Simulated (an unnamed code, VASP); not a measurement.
## One calculation of YSi2, two programs

```
CELL_PARAMETERS angstrom
3.94154 0.00000 0.00000
0.00000 6.99978 0.00000
0.00000 0.00000 26.12398
ATOMIC_POSITIONS crystal
Y 0.00000 0.00000 0.27899
Y 0.00000 0.50000 0.34766
Y 0.00000 0.00000 0.42443
Y 0.00000 0.50000 0.50000
Y 0.00000 0.00000 0.57557
Y 0.00000 0.50000 0.65234
Y 0.00000 0.00000 0.72101
Si 0.50000 0.67262 0.26763
Si 0.50000 0.32738 0.26763
Si 0.50000 0.16998 0.34714
Si 0.50000 0.83002 0.34714
Si 0.50000 0.66563 0.42413
Si 0.50000 0.33437 0.42413
Si 0.50000 0.16437 0.50000
Si 0.50000 0.83563 0.50000
Si 0.50000 0.66563 0.57587
Si 0.50000 0.33437 0.57587
Si 0.50000 0.16998 0.65286
Si 0.50000 0.83002 0.65286
Si 0.50000 0.67262 0.73237
Si 0.50000 0.32738 0.73237
```

Alike in both runs: functional PBEsol; k mesh 7 × 4 × 1; occupations methfessel-paxton of order 1, width 0.1 eV; no spin polarisation.

The unnamed code relaxed the structure, and its values are those at the end. VASP's run is a single point on that final structure, the one shown.

```csv
,VASP,unnamed code
version,VASP 6.6.1,unnamed code
potentials or method,"VASP PAW PBE potentials, release 64 (Y_sv, Si)","scalar-relativistic, plane waves, PAW"
plane-wave cutoff (eV),400,420
valence electrons in the cell,133,133
```

|  | VASP | unnamed code | unnamed code less VASP |
| --- | --- | --- | --- |
| gap on the k mesh at the Fermi level (eV) | none | none | - |
| rms of the force components (eV/Å) | 0.010 | 0.011 | +0.0008 |

VASP's potentials were made for PBE, not for PBEsol, and the unnamed code warns of the same on its side. A gap of «none» marks a metal or a gap that the smearing closes. The unnamed code's warnings: vacuum density over bound.

Cost of the runs:

- unnamed code: 200 s of wall time on 4 threads of an Intel Xeon at 2.5 GHz (Skylake/Cascade Lake), started by `dft run input.yaml --threads 4 --pin off --max-ram 12288MiB --backend cpu --events-out ev --progress --plain --runs-dir out`.

Each run was timed once on a shared host, so it is rough. The unnamed code's time covers its whole relaxation, of 4 steps. The unnamed code was a development build. These times show the scale of the cost.
